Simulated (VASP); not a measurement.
# Al3InAs4 (I-42m) in VASP: single point with PBE

Aim: the single point of Al3InAs4 with PBE.

Everything below comes from runs of VASP 6.6.1. Logs are shortened: lines on timing, memory, paths and dates and some standing lists are left out, and cuts for length are marked.

## (1) The cell of the first run

Symmetry: I-42m, No. 121, tetragonal system. The conventional cell has a = 5.837 Å, b = 5.837 Å, c = 11.657 Å, α = 90.00°, β = 90.00°, γ = 90.00°. Al (site symmetry -4) has 4 As at 2.49 Å within 3.3 Å. Al (site symmetry -42m) has 4 As at 2.48 Å within 3.3 Å. Within 3.5 Å of In (site symmetry -42m) lie 4 As at 2.65 Å. Within 3.3 Å of As (site symmetry m) lie 3 Al at 2.48 to 2.49 Å and 1 In at 2.65 Å.

## (2) Single point, PBE

POSCAR reads:

```
Al3InAs4
1.0
   -2.9186523000      2.9186523000      5.8284506000
    2.9186523000     -2.9186523000      5.8284506000
    2.9186523000      2.9186523000     -5.8284506000
Al In As
3 1 4
Direct
    0.7500000000      0.2500000000      0.5000000000
    0.5000000000      0.5000000000      0.0000000000
    0.2500000000      0.7500000000      0.5000000000
    0.0000000000      0.0000000000      0.0000000000
    0.8670580000      0.3940040000      0.0000000000
    0.6059960000      0.6059960000      0.4730540000
    0.3940040000      0.8670580000      0.0000000000
    0.1329420000      0.1329420000      0.5269460000
```

INCAR.step1 reads:

```
SYSTEM = Al3InAs4
PREC = Accurate ; ENCUT = 520
EDIFF = 1E-7 ; ISMEAR = 0
SIGMA = 0.02 ; LREAL = .FALSE.
LASPH = .TRUE. ; NELM = 100
ALGO = Normal ; ISIF = 2
LWAVE = .FALSE. ; LCHARG = .TRUE.
GGA = PE ; NBANDS = 31
```

KPOINTS.step1 reads:

```
Automatic mesh
0
G
  8 8 8
  0 0 0
```

INCAR.step2 reads:

```
SYSTEM = Al3InAs4
PREC = Accurate ; ENCUT = 520
EDIFF = 1E-7 ; ISMEAR = -5
SIGMA = 0.02 ; LREAL = .FALSE.
LASPH = .TRUE. ; NELM = 100
ALGO = Normal ; ISIF = 2
LWAVE = .FALSE. ; LCHARG = .FALSE.
GGA = PE ; LORBIT = 11
NBANDS = 31 ; NEDOS = 2001
ICHARG = 11
```

KPOINTS.step2 reads:

```
Automatic mesh
0
G
  12 12 12
  0 0 0
```

Potentials or basis: VASP PAW PBE potentials, release 64 (Al, In_d, As).

Command:

```console
$ cat potpaw_PBE.64/Al/POTCAR potpaw_PBE.64/In_d/POTCAR potpaw_PBE.64/As/POTCAR > POTCAR
$ cp INCAR.step1 INCAR
$ cp KPOINTS.step1 KPOINTS
$ mpirun -np 1 vasp_std > vasp.out
$ cp INCAR.step2 INCAR
$ cp KPOINTS.step2 KPOINTS
$ mpirun -np 1 vasp_std > vasp.out
```

OUTCAR:

```text
SYSTEM = Al3InAs4
   PREC = Accurate
   ENCUT = 520
   EDIFF = 1E-7
   ISMEAR = -5
   LREAL = .FALSE.
   LASPH = .TRUE.
   NELM = 100
   ISIF = 2
   GGA = PE
   LORBIT = 11
   ICHARG = 11

 ion  position               nearest neighbor table
   1  0.750  0.250  0.500-   5 2.49   6 2.49   8 2.49   7 2.49
   2  0.500  0.500  0.000-   6 2.48   5 2.48   7 2.48   8 2.48
   3  0.250  0.750  0.500-   6 2.49   7 2.49   8 2.49   5 2.49
   4  0.000  0.000  0.000-   8 2.65   5 2.65   7 2.65   6 2.65
   5  0.867  0.394  0.000-   2 2.48   3 2.49   1 2.49   4 2.65
   6  0.606  0.606  0.473-   2 2.48   1 2.49   3 2.49   4 2.65
   7  0.394  0.867  0.000-   2 2.48   1 2.49   3 2.49   4 2.65
   8  0.133  0.133  0.527-   2 2.48   1 2.49   3 2.49   4 2.65

  LATTYP: Found a body centered tetragonal cell.
 ALAT       =     5.8373046000
 C/A-ratio  =     1.9969664081

  Lattice vectors:

 A1 = (  -2.9186523000,   2.9186523000,   5.8284506000)
 A2 = (   2.9186523000,  -2.9186523000,   5.8284506000)
 A3 = (   2.9186523000,   2.9186523000,  -5.8284506000)

Analysis of symmetry for initial positions (statically):
=====================================================================
 Subroutine PRICEL returns:
 Original cell was already a primitive cell.

 Routine SETGRP: Setting up the symmetry group for a
 body centered tetragonal supercell.

 Subroutine GETGRP returns: Found  8 space group operations
 (whereof  8 operations were pure point group operations)
 out of a pool of 16 trial point group operations.

The static configuration has the point symmetry D_2d.

Analysis of symmetry for dynamics (positions and initial velocities):
=====================================================================
 Subroutine PRICEL returns:
 Original cell was already a primitive cell.

 Routine SETGRP: Setting up the symmetry group for a
 body centered tetragonal supercell.

 Subroutine GETGRP returns: Found  8 space group operations
 (whereof  8 operations were pure point group operations)
 out of a pool of 16 trial point group operations.

The dynamic configuration has the point symmetry D_2d.

 Subroutine INISYM returns: Found  8 space group operations
 (whereof  8 operations are pure point group operations),
 and found     1 'primitive' translations

----------------------------------------------------------------------------------------

                                     Primitive cell

  volume of cell :     198.5994

  direct lattice vectors                    reciprocal lattice vectors
    -2.918652300  2.918652300  5.828450600     0.000000000  0.171311944  0.085786092
     2.918652300 -2.918652300  5.828450600     0.171311944  0.000000000  0.085786092
     2.918652300  2.918652300 -5.828450600     0.171311944  0.171311944  0.000000000

  length of vectors
     7.141981440  7.141981440  7.141981440     0.191590803  0.191590803  0.242271675

  position of ions in fractional coordinates (direct lattice)
     0.750000000  0.250000000  0.500000000
     0.500000000  0.500000000  0.000000000
     0.250000000  0.750000000  0.500000000
     0.000000000  0.000000000  0.000000000
     0.867058000  0.394004000  0.000000000
     0.605996000  0.605996000  0.473054000
     0.394004000  0.867058000  0.000000000
     0.132942000  0.132942000  0.526946000

  ion indices of the primitive-cell ions
   primitive index   ion index
                 1           1
                 2           2
                 3           3
                 4           4
                 5           5
                 6           6
                 7           7
                 8           8

----------------------------------------------------------------------------------------

 KPOINTS: Automatic mesh

Automatic generation of k-mesh.
 Grid dimensions read from file:
 generate k-points for:   12   12   12

 Generating k-lattice:

  Cartesian coordinates                     Fractional coordinates (reciprocal lattice)
     0.000000000  0.014275995  0.007148841     0.083333333  0.000000000  0.000000000
     0.014275995  0.000000000  0.007148841     0.000000000  0.083333333  0.000000000
     0.014275995  0.014275995  0.000000000     0.000000000  0.000000000  0.083333333

  Length of vectors
     0.015965900  0.015965900  0.020189306

  Shift w.r.t. Gamma in fractional coordinates (k-lattice)
     0.000000000  0.000000000  0.000000000

 TETIRR: Found   2206 inequivalent tetrahedra from    10368

 Subroutine IBZKPT returns following result:
 ===========================================

 Found    163 irreducible k-points:

 Following reciprocal coordinates:
            Coordinates               Weight
  0.000000  0.000000  0.000000      1.000000
  0.083333 -0.000000  0.000000      8.000000
  0.166667 -0.000000  0.000000      8.000000
  0.250000  0.000000  0.000000      8.000000
  0.333333 -0.000000  0.000000      8.000000
  0.416667 -0.000000  0.000000      8.000000
[... 16 lines left out ...]
  0.500000  0.166667  0.000000     16.000000
 -0.416667  0.166667 -0.000000     16.000000
 [... further k-points ...]
   k-points           NKPTS =    163   k-points in BZ     NKDIM =    163   number of bands    NBANDS=     31
   number of dos      NEDOS =   2001   number of ions     NIONS =      8
   total plane-waves  NPLWV = 157464
   dimension x,y,z NGX =    54 NGY =   54 NGZ =   54
   dimension x,y,z NGXF=   108 NGYF=  108 NGZF=  108
   ions per type =               3   1   4
   NGX,Y,Z   is equivalent  to a cutoff of  12.57, 12.57, 12.57 a.u.
   NGXF,Y,Z  is equivalent  to a cutoff of  25.14, 25.14, 25.14 a.u.
 SYSTEM =  Al3InAs4
   PREC   = accura    normal or accurate (medium, high low for compatibility)
   ISTART =      0    job   : 0-new  1-cont  2-samecut
   ICHARG =     11    charge: 1-file 2-atom 10-const
   ISPIN  =      1    spin polarized calculation?
   LNONCOLLINEAR =      F non collinear calculations
   LSORBIT =      F    spin-orbit coupling
   LASPH  =      T    aspherical Exc in radial PAW
   ENCUT  =  520.0 eV  38.22 Ry    6.18 a.u.  13.28 13.28 13.28*2*pi/ulx,y,z
   NELM   =    100;   NELMIN=  2; NELMDL=  0     # of ELM steps
   EDIFF  = 0.1E-06   stopping-criterion for ELM
   LREAL  =      F    real-space projection
   EDIFFG = 0.1E-05   stopping-criterion for IOM
   NSW    =      0    number of steps for IOM
   IBRION =     -1    ionic relax: 0-MD 1-quasi-New 2-CG
   NFREE  =      0    steps in history (QN), initial steepest desc. (CG)
   ISIF   =      2    stress and relaxation
   ISYM   =      2    0-nonsym 1-usesym 2-fastsym
   POTIM  = 0.5000    time-step for ionic-motion
   TEBEG  =    0.0;   TEEND  =   0.0 temperature during run
   PSTRESS=    0.0 pullay stress
   NELECT =      42.0000    total number of electrons
   NUPDOWN=      -1.0000    fix difference up-down
   EMIN   =  10.00;   EMAX   =-10.00  energy-range for DOS
   EFERMI =   0.00;   METHOD = LEGACY
   ISMEAR =    -5;   SIGMA  =   0.02  broadening in eV -4-tet -1-fermi 0-gaus
   EFERMI_NEDOS =   21; number of points for ismear=-14 and -15
   IALGO  =     38    algorithm
   IMIX   =      4    mixing-type and parameters
     AMIX     =   0.40;   BMIX     =  1.00
     AMIX_MAG =   1.60;   BMIX_MAG =  1.00
  volume/ion in A,a.u.               =      24.82       167.53
  Fermi-wavevector in a.u.,A,eV,Ry     =   0.975361  1.843165 12.943614  0.951329
  Thomas-Fermi vector in A             =   2.105894
   LORBIT       =     11    0 simple, 1 ext, 2 COOP (PROOUT), +10 PAW based schemes
   GGA     = PE    functional components
   LHFCALC =     F    Hartree Fock is set to
   AEXX    =    0.0000 exact exchange contribution
   IVDW    =     0    specifies the selected vdW correction
   LEPSILON=     F    determine dielectric tensor
   LRPA    =     F    only Hartree local field effects (RPA)
 non-spin polarized calculation
 Fermi weights with tetrahedron method with Bloechl corrections
  energy-cutoff  :      520.00
  volume of cell :      198.60
 maximum number of plane-waves:      5397
 NGX is ok and might be reduce to    54

 number of electron      42.0000004 magnetization

 Free energy of the ion-electron system (eV)
  ---------------------------------------------------
  ext. energy  EPLUGINS =         0.00000000
  ---------------------------------------------------
  free energy    TOTEN  =       -35.83908970 eV

  energy without entropy =      -35.83908970  energy(sigma->0) =      -35.83908970

 E-fermi :   3.7279     XC(G=0):  -8.9182

 val. band max:        3.7229055896   @ k =   0.0000   0.0000   0.0000
 cond. band min:       4.8722762075   @ k =   0.0000   0.0000   0.0000
 fundamental gap:      1.1493706179
 Fermi energy:         3.7278654288

 k-point     1 :       0.0000    0.0000    0.0000
  band No.  band energies     occupation
      1     -10.3349      2.00000
      2     -10.3320      2.00000
      3     -10.3320      2.00000
      4     -10.2209      2.00000
      5     -10.2167      2.00000
      6      -7.9090      2.00000
[... 23 lines left out ...]
     30       8.7690      0.00000
     31       8.9824      0.00000

 k-point     2 :       0.0833   -0.0000    0.0000
  band No.  band energies     occupation
      1     -10.3351      2.00000
      2     -10.3322      2.00000
      3     -10.3321      2.00000
      4     -10.2208      2.00000
      5     -10.2166      2.00000
      6      -7.8814      2.00000
[... 23 lines left out ...]
     30       8.6496      0.00000
     31       8.8925      0.00000

 k-point     3 :       0.1667   -0.0000    0.0000
  band No.  band energies     occupation
      1     -10.3357      2.00000
      2     -10.3327      2.00000
      3     -10.3325      2.00000
      4     -10.2205      2.00000
      5     -10.2164      2.00000
      6      -7.7998      2.00000
[... 23 lines left out ...]
     30       8.4984      0.00000
     31       8.9242      0.00000

 k-point     4 :       0.2500    0.0000    0.0000
  band No.  band energies     occupation
      1     -10.3365      2.00000
      2     -10.3336      2.00000
      3     -10.3330      2.00000
      4     -10.2202      2.00000
      5     -10.2161      2.00000
      6      -7.6668      2.00000
[... 23 lines left out ...]
     30       8.7933      0.00000
     31       8.8410      0.00000

 k-point     5 :       0.3333   -0.0000    0.0000
  band No.  band energies     occupation
      1     -10.3373      2.00000
      2     -10.3344      2.00000
      3     -10.3334      2.00000
      4     -10.2199      2.00000
      5     -10.2159      2.00000
      6      -7.4875      2.00000
[... 23 lines left out ...]
     30       8.9288      0.00000
     31       9.1353      0.00000
[... 542 lines left out ...]
     30       9.0014      0.00000
     31       9.2404      0.00000

 k-point    22 :       0.4167    0.1667    0.0000
  band No.  band energies     occupation
      1     -10.3395      2.00000
      2     -10.3353      2.00000
      3     -10.3339      2.00000
      4     -10.2193      2.00000
      5     -10.2155      2.00000
      6      -7.1039      2.00000
[... 23 lines left out ...]
     30       8.9841      0.00000
     31       9.2899      0.00000

 k-point    23 :       0.5000    0.1667    0.0000
  band No.  band energies     occupation
      1     -10.3396      2.00000
      2     -10.3355      2.00000
      3     -10.3341      2.00000
      4     -10.2192      2.00000
      5     -10.2155      2.00000
      6      -7.0452      2.00000
[... 23 lines left out ...]
     30       9.1186      0.00000
     31       9.3242      0.00000

 k-point    24 :      -0.4167    0.1667   -0.0000
  band No.  band energies     occupation
      1     -10.3392      2.00000
      2     -10.3353      2.00000
      3     -10.3341      2.00000
      4     -10.2193      2.00000
      5     -10.2156      2.00000
      6      -7.2711      2.00000
[... 23 lines left out ...]
     30       9.1985      0.00000
     31       9.3162      0.00000

 [... further k-points ...]

------------------------ aborting loop because EDIFF is reached ----------------------------------------

  FORCE on cell =-STRESS in cart. coord.  units (eV):
  Direction    XX          YY          ZZ          XY          YZ          ZX
  --------------------------------------------------------------------------------------
  -------------------------------------------------------------------------------------
  Total        0.1440254      0.1440254      0.1421143      0.0000000      0.0000000      0.0000000
  in kB        1.1619085      1.1619085      1.1464910      0.0000000      0.0000000      0.0000000
  external PRESSURE =       1.1567693 kB  Pullay stress =       0.0000000 kB

 VOLUME and BASIS-vectors are now :
 -----------------------------------------------------------------------------
  energy-cutoff  :      520.00
  volume of cell :      198.60
      direct lattice vectors                 reciprocal lattice vectors
    -2.918652300  2.918652300  5.828450600     0.000000000  0.171311944  0.085786092
     2.918652300 -2.918652300  5.828450600     0.171311944  0.000000000  0.085786092
     2.918652300  2.918652300 -5.828450600     0.171311944  0.171311944  0.000000000

 POSITION                                       TOTAL-FORCE (eV/Angst)
 -----------------------------------------------------------------------------------
     -0.00000      2.91865      2.91423         0.000000      0.000000      0.000000
      0.00000      0.00000      5.82845         0.000000      0.000000      0.000000
      2.91865     -0.00000      2.91423        -0.000000      0.000000      0.000000
      0.00000      0.00000      0.00000         0.000000      0.000000      0.000000
     -1.38068      1.38068      7.35004        -0.004031      0.004031     -0.004746
      1.38068      1.38068      4.30686         0.004031      0.004031      0.004746
      1.38068     -1.38068      7.35004         0.004031     -0.004031     -0.004746
      1.53797      1.53797     -1.52159        -0.004031     -0.004031      0.004746
 -----------------------------------------------------------------------------------
    total drift:                               -0.000000     -0.000000      0.000000

  FREE ENERGIE OF THE ION-ELECTRON SYSTEM (eV)
  ---------------------------------------------------
  free  energy   TOTEN  =       -35.8390897001 eV

  energy  without entropy=      -35.8390897001  energy(sigma->0) =      -35.83908970

 total charge

# of ion       s       p       d       tot
------------------------------------------
    1        0.404   0.348   0.000   0.752
    2        0.405   0.358   0.000   0.762
    3        0.404   0.348   0.000   0.752
    4        0.843   0.705   9.882  11.430
    5        1.201   1.625   0.022   2.848
    6        1.201   1.625   0.022   2.848
    7        1.201   1.625   0.022   2.848
    8        1.201   1.625   0.022   2.848
--------------------------------------------------
tot          6.862   8.257   9.971  25.090
```

It took 17 min on 1 thread of Intel Xeon 6975P-C (Granite Rapids), shared host; peak memory 1 GiB.

What came out:

| Item | Value |
| --- | --- |
| Valence electrons inside the program's atomic spheres | Al 0.75, 0.76 (each value once); In 11.43; As 2.85 |

Levels at points of the mesh, in eV from the valence-band top:
```csv
k point,band 19,band 20,band 21,band 22,band 23,band 24
"(0.00, 0.00, 0.00)",-0.08,0.00,0.00,1.15,1.61,2.09
"(0.50, 0.00, 0.00)",-1.52,-0.98,-0.89,3.22,3.40,3.46
"(0.50, 0.50, 0.00)",-0.80,-0.62,-0.61,1.53,1.77,2.94
"(0.50, 0.50, 0.50)",-1.52,-1.05,-1.05,1.58,1.58,1.76
```

Caveat: spin-orbit coupling is left out, which moves the levels of the heavy elements.
